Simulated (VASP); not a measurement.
Input of a VASP 6.6.1 run:

The input INCAR:

```
SYSTEM = Ta2N
PREC     = Accurate       ! precision mode
ENCUT    = 520            ! plane-wave cutoff, eV
EDIFF    = 1E-7           ! SCF threshold, eV
ISMEAR   = 0              ! smearing method
SIGMA    = 0.15           ! smearing width, eV
LREAL    = .False.        ! projectors in reciprocal space
LASPH    = .True.         ! aspherical terms in the spheres
NELM     = 80             ! most SCF steps
ALGO     = Normal         ! electronic algorithm
ISIF     = 2              ! what is computed and relaxed
LWAVE    = .False.        ! write WAVECAR
LCHARG   = .False.        ! write CHGCAR
GGA      = PS             ! functional
NBANDS   = 20             ! bands
```

The input KPOINTS:

```
Automatic mesh
0
Gamma
  18 18 10
  0 0 0
```

Contents of POSCAR:

```
Ta2N
1.0
    3.0474559614      0.0000000000      0.0000000000
   -1.5237279807      2.6391742795      0.0000000000
    0.0000000000      0.0000000000      4.9219461233
Ta N
2 1
Direct
    0.6666666667      0.3333333333      0.7463700642
    0.3333333333      0.6666666667      0.2536299358
    0.0000000000      0.0000000000      0.0000000000
```

Potentials or basis: VASP PAW PBE potentials, release 64 (Ta_pv, N).

Launch:

```console
$ cat potpaw_PBE.64/Ta_pv/POTCAR potpaw_PBE.64/N/POTCAR > POTCAR
$ mpirun -np 1 vasp_std > vasp.out
```

Question: What does it give for the pressure?

Answer: 0.7 GPa.

Question: Predict the largest force.

Answer: 0.299 eV/Å.

Question: Estimate the band gap on the k mesh.

Answer: Zero (an odd number of electrons rules out a gap without spin polarisation).

Forces in eV/Å, atoms in the order of the input:
```
Ta   0.000  0.000 -0.299
Ta   0.000  0.000  0.299
N    0.000  0.000  0.000
```

Caveat: the stress differs along the axes, from -4 to 3 GPa; the PAW data sets were made with another functional, which shifts forces and pressure a little; spin-orbit coupling is left out, which moves the levels of the heavy elements.

The PBEsol single point behind this (3 atoms in its input) took 83 s (wall time) on one MPI rank of Intel Xeon 6975P-C (Granite Rapids). The host was shared with other jobs, which can slow a run.
